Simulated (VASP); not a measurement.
Crystal: LiCl.

```
Li Cl
1.0
     3.50669    0.00000    0.00000
    -1.75335    3.03688    0.00000
     0.00000    0.00000   17.17919
Li Cl
6 6
Direct
  0.00000 0.00000 0.18750
  0.00000 0.00000 0.68750
  0.33333 0.66667 0.52083
  0.66667 0.33333 0.02083
  0.33333 0.66667 0.85417
  0.66667 0.33333 0.35417
  0.00000 0.00000 0.31250
  0.00000 0.00000 0.81250
  0.33333 0.66667 0.97917
  0.66667 0.33333 0.47917
  0.33333 0.66667 0.64583
  0.66667 0.33333 0.14583
```

The cell was generated, and may not be a known phase.

```yaml
Program: VASP 6.6.1
Task: relaxation of cell and atoms
Functional: PBE
Potentials_or_basis: VASP PAW PBE potentials, release 64 (Li_sv, Cl)
Cutoff: 600 eV
k_mesh: 6 × 6 × 1
Occupations: gaussian, width 0.1 eV
Spin: no spin polarisation
```

At the start: pressure 15.2 GPa; volume 15.25 Å³/atom.

Task: Where does the relaxation end?

Result: Over 4 steps the energy falls by 203.4 meV/atom and the volume is 20.76 Å³/atom (+36.2 %); space group P6_3mc (No. 186, to 0.1 Å) before and after.

Step by step:
```
step  energy change (eV)  largest force (eV/Å)  pressure (GPa)  volume (Å³)
   1              0.0000                0.0279           15.18       182.95
   2             -2.1751                0.0192            3.57       223.92
   3             -2.4190                0.0179            0.90       242.07
   4             -2.4406                0.0178            0.10       249.10
```

Final structure:
```
CELL_PARAMETERS angstrom
3.88744 0.00000 0.00000
-1.94372 3.36662 0.00000
0.00000 0.00000 19.03333
ATOMIC_POSITIONS crystal
Li 0.00000 0.00000 0.18754
Li 0.00000 0.00000 0.68754
Li 0.33333 0.66667 0.52081
Li 0.66667 0.33333 0.02081
Li 0.33333 0.66667 0.85405
Li 0.66667 0.33333 0.35405
Cl 0.00000 0.00000 0.31258
Cl 0.00000 0.00000 0.81258
Cl 0.33333 0.66667 0.97919
Cl 0.66667 0.33333 0.47919
Cl 0.33333 0.66667 0.64583
Cl 0.66667 0.33333 0.14583
```

Caveat: the cutoff is under 1.25 times the usual one of these potentials, so pressure, stress and relaxed cells hold a basis-set (Pulay) error; the volume moved by over 15 % at a fixed basis, so the end points are rough.

The PBE cell relaxation behind this (12 atoms in its input) took 8.7 min of wall time on one MPI rank of Intel Xeon 8259CL. The command was `mpirun -np 1 vasp_std > vasp.out`. The host was shared, so the time is rough.
